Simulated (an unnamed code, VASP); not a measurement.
# One calculation of BaTiO3, two programs

```
Ba Ti O
1.0
     2.85747    1.58849    2.36644
    -2.76087    1.58702    2.24967
     0.04702   -3.30277    2.39765
Ba Ti O
1 1 3
Direct
  0.98160 0.01075 0.98783
  0.48531 0.48883 0.50729
  0.50410 0.48958 0.02087
  0.02832 0.50172 0.50908
  0.52178 0.02611 0.49975
```

Alike in both runs: task single point; functional PBEsol; dispersion D4; k mesh 4 × 4 × 4; no spin polarisation.

|  | VASP | unnamed code |
| --- | --- | --- |
| version | VASP 6.6.1 | unnamed code |
| potentials or method | VASP PAW PBE potentials, release 64 (Ba_sv, Ti_sv, O_h), cutoff 1340 eV | plane waves, PAW |
| occupations | gaussian, width 0.01 eV | fixed |
| valence electrons in the cell | 40 | 40 |

The unnamed code gave:

* pressure (GPa): -1.4
* traceless stress, the component that is largest in VASP (GPa): 4.63
* rms of the force components (eV/Å): 0.484

Problem. Estimate VASP's values.

Solution. Pressure (GPa): 0.4; traceless stress, the component that is largest in VASP (GPa): 4.70; rms of the force components (eV/Å): 0.501.

VASP's potentials were made for PBE, not for PBEsol. Atom by atom the forces differ by 0.034 eV/Å (rms over components). The unnamed code's warnings: stress scf threshold loose.

Spin-orbit coupling is off throughout.
